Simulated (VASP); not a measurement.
A run of VASP 6.6.1 is set up as follows.

Contents of INCAR:

```
ALGO     = Normal         # electronic algorithm
EDIFF    = 1E-6           # SCF threshold, eV
ENCUT    = 400            # plane-wave cutoff, eV
GGA      = PE             # functional
GGA_COMPAT= F            
ISIF     = 2              # what is computed and relaxed
ISMEAR   = 0              # smearing method
LASPH    = T              # aspherical terms in the spheres
LCHARG   = F              # write CHGCAR
LREAL    = F              # projectors in reciprocal space
LWAVE    = F              # write WAVECAR
NBANDS   = 48             # bands
NELM     = 120            # most SCF steps
PREC     = Accurate       # precision mode
SIGMA    = 0.05           # smearing width, eV
```

File KPOINTS:

```
k-points
0
Gamma
  2 2 2
```

File POSCAR:

```
Si
1.0
    0.0000000000      5.4300000000      5.4300000000
    5.4300000000      0.0000000000      5.4300000000
    5.4300000000      5.4300000000      0.0000000000
Si
17
Direct
   -0.0150250460      0.0437902394     -0.0143141805
    0.1270057090      0.1308154696      0.1280791897
    0.0096061694     -0.0086652855      0.4996162983
    0.1270506446      0.1307712707      0.6142596685
    0.0061072744      0.5087750460      0.0072879374
    0.1091104052      0.6705593923      0.1102698895
    0.0061525783      0.5087087477      0.4780312155
    0.1426515654      0.6196826888      0.6189141805
    0.4986476980     -0.0085915285      0.0105267035
    0.6134024862      0.1310028545      0.1278988029
    0.4986656538     -0.0086037753      0.4996054328
    0.6362475138      0.0898077348      0.6370627993
    0.4769288214      0.5090956722      0.0071011971
    0.6178302947      0.6196463168      0.1440122468
    0.5112089319      0.4639404236      0.5125459484
    0.6178701657      0.6196488029      0.6187147330
    0.8501290976      0.4478731123      0.8510845304
```

Potentials or basis: VASP PAW PBE potentials, release 64 (Si).

Run with:

```bash
$ cat potpaw_PBE.64/Si/POTCAR > POTCAR
$ mpirun -np 1 vasp_std > vasp.out
```

Problem. What does it give for the pressure?

Solution. 4.9 GPa.

Problem. What does it give for the band gap on the k mesh?

Solution. Zero (bands 34 and 35 overlap by 0.11 eV).

Stress tensor (GPa, compression positive):
```
 4.85  0.50 -0.49
 0.50  4.85  0.49
-0.49  0.49  4.86
```

Caveat: the k points lie up to 0.50 Å⁻¹ apart.

Timing: the PBE single point behind this (17 atoms in its input) took 2.1 min of wall time on one MPI rank of Intel Xeon 8481C. The host was shared, so the time is rough.
